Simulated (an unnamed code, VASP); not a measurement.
## Ni in VASP and in the unnamed code

The input INCAR:

```
SYSTEM = Ni
PREC = Accurate
ENCUT = 520
EDIFF = 1E-7
ISMEAR = -1
SIGMA = 0.1
LREAL = .False.
LASPH = .True.
NELM = 150
ALGO = Normal
ISIF = 2
LWAVE = .False.
LCHARG = .False.
ISPIN = 2
MAGMOM = 1 1
LORBIT = 11
LMAXMIX = 4
GGA = PS
NBANDS = 21
```

Contents of KPOINTS:

```
regular mesh
0
Gamma
  17 17 12
  0 0 0
```

File POSCAR:

```
Ni
1.0
    1.7321712240      1.7321712240      0.0000000000
   -1.7321712240      1.7321712240      0.0000000000
    0.0000000000      0.0000000000      3.4643424480
Ni
2
Direct
    0.0000000000      0.0000000000      0.0000000000
    0.5000000000      0.5000000000      0.5000000000
```

Input for the unnamed code:

```yaml
crystal:
  lattice:
    - [1.732171224, 1.732171224, 0.0]
    - [-1.732171224, 1.732171224, 0.0]
    - [0.0, 0.0, 3.464342448]
  atoms:
    - { symbol: Ni, position: [0.0, 0.0, 0.0], spin: 1.0 }
    - { symbol: Ni, position: [0.5, 0.5, 0.5], spin: 1.0 }
magnetization:
  spin_polarized: true
kpoints:
  mp_grid: { grid: [17, 17, 12] }
scf:
  occupations: { method: fermi_dirac, width: 0.1 }
hamiltonian:
  xc: pbesol
  pseudopotentials: { kind: paw }
output:
  forces: true
  stress: true
  eigenvalues: true
```

Alike in both runs: task single point; functional PBEsol; k mesh 17 × 17 × 12; occupations fermi-dirac, width 0.1 eV; collinear spin.

|  | VASP | unnamed code |
| --- | --- | --- |
| version | VASP 6.6.1 | unnamed code |
| potentials or method | VASP PAW PBE potentials, release 64 (Ni) | PAW with the unnamed code's default frozen-core files, scalar-relativistic |
| plane-wave cutoff (eV) | 520 | 420 |
| valence electrons in the cell | 20 | 36 |

The unnamed code gave:

* pressure (GPa): 0.1
* net moment per atom (μB): 0.61
* size of the moment on the site where the two differ most (μB): 0.65

What did VASP give for the same quantities?

Pressure (GPa): 0.0; net moment per atom (μB): 0.60; size of the moment on the site where the two differ most (μB): 0.60.

VASP's potentials were made for PBE, not for PBEsol. Site moments also hang on the region over which each program counts them. VASP's potentials hold 20 valence electrons a cell and the unnamed code's 36, so a difference there can come from the potentials and not from the codes.

Run times:

- unnamed code: 7.5 s of wall time on 3 threads of an Intel Xeon Platinum 8488C (Sapphire Rapids), started by `dft run input.yaml --threads 3 --pin off --max-ram 9216MiB --backend cpu --events-out ev --progress --plain --runs-dir out`.

Each time is that of a single run on a shared host, so it is rough. A time includes anything else that the run computed. The unnamed code was a development build. These times show the scale of the cost.
